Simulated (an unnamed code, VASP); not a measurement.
**Two plane-wave programs on BN**

File INCAR:

```
ALGO = Normal
EDIFF = 1E-7
ENCUT = 520
GGA = CA
ISIF = 2
ISMEAR = 0
LASPH = True
LCHARG = False
LREAL = False
LWAVE = False
NBANDS = 11
NELM = 80
PREC = Accurate
SIGMA = 0.01
```

The input KPOINTS:

```
k-points
0
Gamma
  12 12 12
```

Contents of POSCAR:

```
BN
1.0
    0.0000000000      1.8048245554      1.8048245554
    1.8048245554      0.0000000000      1.8048245554
    1.8048245554      1.8048245554      0.0000000000
B N
1 1
Direct
    0.0000000000      0.0000000000      0.0000000000
    0.2500000000      0.2500000000      0.2500000000
```

Input for the unnamed code:

```yaml
crystal:
  lattice:
    - [0.0, 1.8048245554, 1.8048245554]
    - [1.8048245554, 0.0, 1.8048245554]
    - [1.8048245554, 1.8048245554, 0.0]
  atoms:
    - { symbol: B, position: [0.0, 0.0, 0.0] }
    - { symbol: "N", position: [0.25, 0.25, 0.25] }
kpoints:
  mp_grid: { grid: [12, 12, 12] }
  band_path:
    path:
      - [0.0, 0.0, 0.0]
      - [-0.5, -0.5, 0.0]
      - [-0.375, -0.375, 0.25]
      - [-0.375, 0.0, 0.375]
      - [0.0, 0.0, 0.5]
      - [-0.5, -0.25, 0.25]
    npoints: 1
hamiltonian:
  xc: lda
scf:
  occupations: { method: fixed }
  n_extra_bands: 4
output:
  forces: true
  stress: true
  eigenvalues: true
```

Alike in both runs: task single point; functional LDA; k mesh 12 × 12 × 12; no spin polarisation.

|  | VASP | unnamed code |
| --- | --- | --- |
| version | VASP 6.6.1 | unnamed code |
| potentials or method | VASP PAW LDA potentials, release 64 (B, N) | plane waves, PAW |
| plane-wave cutoff (eV) | 520 | 420 |
| occupations | gaussian, width 0.01 eV | fixed |
| valence electrons in the cell | 8 | 8 |

|  | VASP | unnamed code | unnamed code less VASP |
| --- | --- | --- | --- |
| gap on the k mesh at the Fermi level (eV) | 4.35 | 4.37 | +0.018 |
| pressure (GPa) | -8.5 | -9.3 | -0.89 |

LDA's correlation is that of Perdew and Zunger in VASP and of Perdew and Wang (1992) in the unnamed code.

Time and hardware:

|  | unnamed code | VASP |
| --- | --- | --- |
| wall time | 1.4 s | not given |
| run on | 1 thread | 1 core |
| processor | Arm Neoverse V1 | Intel Xeon Platinum 8488C (Sapphire Rapids) |
| launch command | `dft run input.yaml --threads 1 --pin off --max-ram 2304MiB --backend cpu --events-out ev --progress --plain --runs-dir out` | `mpirun -np 1 vasp_std > vasp.out` |

Each run was timed once on a host shared with other jobs, which can slow it. A run may also have computed things that aren't shown. The unnamed code was a development build.
